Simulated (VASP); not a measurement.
# NaI (rock salt type) in VASP: a series of runs

Runs on NaI (rock salt type). Level: PBE. Tasks: single point.

Everything below comes from runs of VASP 6.6.1. Logs are shortened: lines on timing, memory, paths and dates and some standing lists are left out, and cuts for length are marked.

## 1. The cell of the first run

The structure is trigonal, space group R3m (No. 160). The conventional cell has a = 4.617 Å, b = 4.617 Å, c = 11.310 Å, α = 90.00°, β = 90.00°, γ = 120.00°. Na (site symmetry 3m) has 6 I at 3.23 to 3.30 Å within 4.2 Å. Within 4.2 Å of I (site symmetry 3m) lie 6 Na at 3.23 to 3.30 Å.

## 2. Single point, PBE

Input file INCAR:

```
  PREC = Accurate
  ENCUT = 520
  EDIFF = 1E-6
  ISMEAR = -1
  SIGMA = 0.05
  LREAL = F
  LASPH = T
  NELM = 60
  ALGO = Normal
  ISIF = 2
  LWAVE = F
  LCHARG = T
  GGA = PE
  LELF = T
  LVHAR = T
  NBANDS = 14
```

Input file KPOINTS:

```
Automatic mesh
0
Gamma
  4 4 4
```

Input file POSCAR:

```
NaI
1.0
    0.0000000000      3.2650000000      3.2650000000
    3.2650000000      0.0000000000      3.2650000000
    3.2650000000      3.2650000000      0.0000000000
Na I
1 1
Direct
    0.0053049029      0.0053049029      0.0053049029
    0.5000000000      0.5000000000      0.5000000000
```

Potentials or basis: VASP PAW PBE potentials, release 64 (Na_pv, I).

Command:

```
> cat potpaw_PBE.64/Na_pv/POTCAR potpaw_PBE.64/I/POTCAR > POTCAR
> mpirun -np 1 vasp_std > vasp.out
```

OUTCAR:

```text
PREC = Accurate
   ENCUT = 520
   EDIFF = 1E-6
   ISMEAR = -1
   LREAL = F
   LASPH = T
   NELM = 60
   ISIF = 2
   GGA = PE

 ion  position               nearest neighbor table
   1  0.005  0.005  0.005-
   2  0.500  0.500  0.500-

  LATTYP: Found a face centered cubic cell.
 ALAT       =     6.5300000000

  Lattice vectors:

 A1 = (   0.0000000000,   3.2650000000,   3.2650000000)
 A2 = (   3.2650000000,   0.0000000000,   3.2650000000)
 A3 = (   3.2650000000,   3.2650000000,   0.0000000000)

Analysis of symmetry for initial positions (statically):
=====================================================================
 Subroutine PRICEL returns:
 Original cell was already a primitive cell.

 Routine SETGRP: Setting up the symmetry group for a
 face centered cubic supercell.

 Subroutine GETGRP returns: Found  6 space group operations
 (whereof  6 operations were pure point group operations)
 out of a pool of 48 trial point group operations.

The static configuration has the point symmetry C_3v.

Analysis of symmetry for dynamics (positions and initial velocities):
=====================================================================
 Subroutine PRICEL returns:
 Original cell was already a primitive cell.

 Routine SETGRP: Setting up the symmetry group for a
 face centered cubic supercell.

 Subroutine GETGRP returns: Found  6 space group operations
 (whereof  6 operations were pure point group operations)
 out of a pool of 48 trial point group operations.

The dynamic configuration has the point symmetry C_3v.

 Subroutine INISYM returns: Found  6 space group operations
 (whereof  6 operations are pure point group operations),
 and found     1 'primitive' translations

----------------------------------------------------------------------------------------

                                     Primitive cell

  volume of cell :      69.6113

  direct lattice vectors                    reciprocal lattice vectors
     0.000000000  3.265000000  3.265000000    -0.153139357  0.153139357  0.153139357
     3.265000000  0.000000000  3.265000000     0.153139357 -0.153139357  0.153139357
     3.265000000  3.265000000  0.000000000     0.153139357  0.153139357 -0.153139357

  length of vectors
     4.617407281  4.617407281  4.617407281     0.265245147  0.265245147  0.265245147

  position of ions in fractional coordinates (direct lattice)
     0.005304903  0.005304903  0.005304903
     0.500000000  0.500000000  0.500000000

  ion indices of the primitive-cell ions
   primitive index   ion index
                 1           1
                 2           2

----------------------------------------------------------------------------------------

 KPOINTS: Automatic mesh

Automatic generation of k-mesh.
 Grid dimensions read from file:
 generate k-points for:    4    4    4

 Generating k-lattice:

  Cartesian coordinates                     Fractional coordinates (reciprocal lattice)
    -0.038284839  0.038284839  0.038284839     0.250000000  0.000000000  0.000000000
     0.038284839 -0.038284839  0.038284839     0.000000000  0.250000000  0.000000000
     0.038284839  0.038284839 -0.038284839     0.000000000  0.000000000  0.250000000

  Length of vectors
     0.066311287  0.066311287  0.066311287

  Shift w.r.t. Gamma in fractional coordinates (k-lattice)
     0.000000000  0.000000000  0.000000000

 Subroutine IBZKPT returns following result:
 ===========================================

 Found     13 irreducible k-points:

 Following reciprocal coordinates:
            Coordinates               Weight
  0.000000  0.000000  0.000000      1.000000
  0.250000  0.000000  0.000000      6.000000
  0.250000  0.250000  0.250000      2.000000
  0.500000  0.000000  0.000000      3.000000
  0.500000  0.500000  0.500000      1.000000
  0.250000  0.250000  0.000000      6.000000
  0.500000  0.250000  0.000000     12.000000
  0.250000  0.250000 -0.250000      6.000000
  0.500000  0.250000  0.500000      6.000000
 -0.250000  0.250000  0.000000      6.000000
  0.250000  0.250000  0.500000      6.000000
  0.500000  0.500000  0.000000      3.000000
 -0.250000  0.500000  0.250000      6.000000
   k-points           NKPTS =     13   k-points in BZ     NKDIM =     13   number of bands    NBANDS=     14
   number of dos      NEDOS =    301   number of ions     NIONS =      2
   total plane-waves  NPLWV =  46656
   dimension x,y,z NGX =    36 NGY =   36 NGZ =   36
   dimension x,y,z NGXF=    72 NGYF=   72 NGZF=   72
   ions per type =               1   1
   NGX,Y,Z   is equivalent  to a cutoff of  12.96, 12.96, 12.96 a.u.
   NGXF,Y,Z  is equivalent  to a cutoff of  25.92, 25.92, 25.92 a.u.
 SYSTEM =  unknown system
   PREC   = accura    normal or accurate (medium, high low for compatibility)
   ISTART =      0    job   : 0-new  1-cont  2-samecut
   ICHARG =      2    charge: 1-file 2-atom 10-const
   ISPIN  =      1    spin polarized calculation?
   LNONCOLLINEAR =      F non collinear calculations
   LSORBIT =      F    spin-orbit coupling
   LASPH  =      T    aspherical Exc in radial PAW
   ENCUT  =  520.0 eV  38.22 Ry    6.18 a.u.   8.59  8.59  8.59*2*pi/ulx,y,z
   NELM   =     60;   NELMIN=  2; NELMDL= -5     # of ELM steps
   EDIFF  = 0.1E-05   stopping-criterion for ELM
   LREAL  =      F    real-space projection
   EDIFFG = 0.1E-04   stopping-criterion for IOM
   NSW    =      0    number of steps for IOM
   IBRION =     -1    ionic relax: 0-MD 1-quasi-New 2-CG
   NFREE  =      0    steps in history (QN), initial steepest desc. (CG)
   ISIF   =      2    stress and relaxation
   ISYM   =      2    0-nonsym 1-usesym 2-fastsym
   POTIM  = 0.5000    time-step for ionic-motion
   TEBEG  =    0.0;   TEEND  =   0.0 temperature during run
   PSTRESS=    0.0 pullay stress
   NELECT =      14.0000    total number of electrons
   NUPDOWN=      -1.0000    fix difference up-down
   EMIN   =  10.00;   EMAX   =-10.00  energy-range for DOS
   EFERMI =   0.00;   METHOD = LEGACY
   ISMEAR =    -1;   SIGMA  =   0.05  broadening in eV -4-tet -1-fermi 0-gaus
   EFERMI_NEDOS =   21; number of points for ismear=-14 and -15
   IALGO  =     38    algorithm
   IMIX   =      4    mixing-type and parameters
     AMIX     =   0.40;   BMIX     =  1.00
     AMIX_MAG =   1.60;   BMIX_MAG =  1.00
  volume/ion in A,a.u.               =      34.81       234.88
  Fermi-wavevector in a.u.,A,eV,Ry     =   0.959160  1.812549 12.517192  0.919988
  Thomas-Fermi vector in A             =   2.088331
   LORBIT       =      0    0 simple, 1 ext, 2 COOP (PROOUT), +10 PAW based schemes
   GGA     = PE    functional components
   LHFCALC =     F    Hartree Fock is set to
   AEXX    =    0.0000 exact exchange contribution
   IVDW    =     0    specifies the selected vdW correction
   LEPSILON=     F    determine dielectric tensor
   LRPA    =     F    only Hartree local field effects (RPA)
 non-spin polarized calculation
  energy-cutoff  :      520.00
  volume of cell :       69.61
 maximum number of plane-waves:      1893
 NGX is ok and might be reduce to    36

 number of electron      14.0000003 magnetization

 Free energy of the ion-electron system (eV)
  ---------------------------------------------------
  ext. energy  EPLUGINS =         0.00000000
  ---------------------------------------------------
  free energy    TOTEN  =        -5.38110128 eV

  energy without entropy =       -5.38110128  energy(sigma->0) =       -5.38110128

 E-fermi :   1.6827     XC(G=0):  -7.5964

 val. band max:        0.6311727976   @ k =   0.0000   0.0000   0.0000
 cond. band min:       4.2014997910   @ k =   0.0000   0.0000   0.0000
 fundamental gap:      3.5703269934
 Fermi energy:         1.6826892103

 k-point     1 :       0.0000    0.0000    0.0000
  band No.  band energies     occupation
      1     -21.8484      2.00000
      2     -21.8482      2.00000
      3     -21.8482      2.00000
      4     -10.3200      2.00000
      5       0.6298      2.00000
      6       0.6298      2.00000
      7       0.6312      2.00000
      8       4.2015      0.00000
      9       8.5565      0.00000
     10       8.5565      0.00000
     11       8.5583      0.00000
     12      10.3342      0.00000
     13      10.3342      0.00000
     14      11.0426      0.00000

 k-point     2 :       0.2500    0.0000    0.0000
  band No.  band energies     occupation
      1     -21.8506      2.00000
      2     -21.8485      2.00000
      3     -21.8484      2.00000
      4     -10.1806      2.00000
      5      -0.6064      2.00000
      6       0.4914      2.00000
      7       0.4927      2.00000
      8       5.4887      0.00000
      9       8.0740      0.00000
     10       8.5712      0.00000
     11       8.5725      0.00000
     12      10.1218      0.00000
     13      10.1244      0.00000
     14      10.9546      0.00000

 k-point     3 :       0.2500    0.2500    0.2500
  band No.  band energies     occupation
      1     -21.8507      2.00000
      2     -21.8484      2.00000
      3     -21.8484      2.00000
      4     -10.1806      2.00000
      5      -0.6054      2.00000
      6       0.4914      2.00000
      7       0.4914      2.00000
      8       5.4892      0.00000
      9       8.0750      0.00000
     10       8.5700      0.00000
     11       8.5700      0.00000
     12      10.1232      0.00000
     13      10.1232      0.00000
     14      10.9582      0.00000
[... 137 lines left out ...]
 k-point    12 :       0.5000    0.5000    0.0000
  band No.  band energies     occupation
      1     -21.8518      2.00000
      2     -21.8498      2.00000
      3     -21.8497      2.00000
      4      -9.9588      2.00000
      5      -1.1871      2.00000
      6      -0.0791      2.00000
      7      -0.0784      2.00000
      8       5.1013      0.00000
      9       6.2296      0.00000
     10      10.3350      0.00000
     11      11.7716      0.00000
     12      11.7765      0.00000
     13      12.1149      0.00000
     14      13.7348      0.00000

 k-point    13 :      -0.2500    0.5000    0.2500
  band No.  band energies     occupation
      1     -21.8508      2.00000
      2     -21.8507      2.00000
      3     -21.8499      2.00000
      4      -9.9512      2.00000
      5      -0.7102      2.00000
      6      -0.7093      2.00000
      7      -0.2571      2.00000
      8       6.3870      0.00000
      9       8.0753      0.00000
     10       8.0760      0.00000
     11       8.4749      0.00000
     12      12.4581      0.00000
     13      12.4607      0.00000
     14      13.1730      0.00000

------------------------ aborting loop because EDIFF is reached ----------------------------------------

  FORCE on cell =-STRESS in cart. coord.  units (eV):
  Direction    XX          YY          ZZ          XY          YZ          ZX
  --------------------------------------------------------------------------------------
  -------------------------------------------------------------------------------------
  Total        0.0345088      0.0345088      0.0345088     -0.0014108     -0.0014108     -0.0014108
  in kB        0.7942566      0.7942566      0.7942566     -0.0324717     -0.0324717     -0.0324717
  external PRESSURE =       0.7942566 kB  Pullay stress =       0.0000000 kB

 VOLUME and BASIS-vectors are now :
 -----------------------------------------------------------------------------
  energy-cutoff  :      520.00
  volume of cell :       69.61
      direct lattice vectors                 reciprocal lattice vectors
     0.000000000  3.265000000  3.265000000    -0.153139357  0.153139357  0.153139357
     3.265000000  0.000000000  3.265000000     0.153139357 -0.153139357  0.153139357
     3.265000000  3.265000000  0.000000000     0.153139357  0.153139357 -0.153139357

 POSITION                                       TOTAL-FORCE (eV/Angst)
 -----------------------------------------------------------------------------------
      0.03464      0.03464      0.03464        -0.026291     -0.026291     -0.026291
      3.26500      3.26500      3.26500         0.026291      0.026291      0.026291
 -----------------------------------------------------------------------------------
    total drift:                                0.000352      0.000352      0.000352

  FREE ENERGIE OF THE ION-ELECTRON SYSTEM (eV)
  ---------------------------------------------------
  free  energy   TOTEN  =        -5.3811012834 eV

  energy  without entropy=       -5.3811012833  energy(sigma->0) =       -5.38110128
```

Wall time 6.2 s (1 thread of Intel Xeon 6975P-C (Granite Rapids), shared host); peak memory 0.2 GiB.

Results:

- Free energy: -5.3811 eV
- Pressure: 0.1 GPa
- Largest force: 0.046 eV/Å
- Band gap on the k mesh: 3.57 eV

Forces on the atoms (eV/Å):
```
Na  -0.026 -0.026 -0.026
I    0.026  0.026  0.026
```

Caveat: spin-orbit coupling is left out, which moves the levels of the heavy elements.

[end of part 1 of 2]
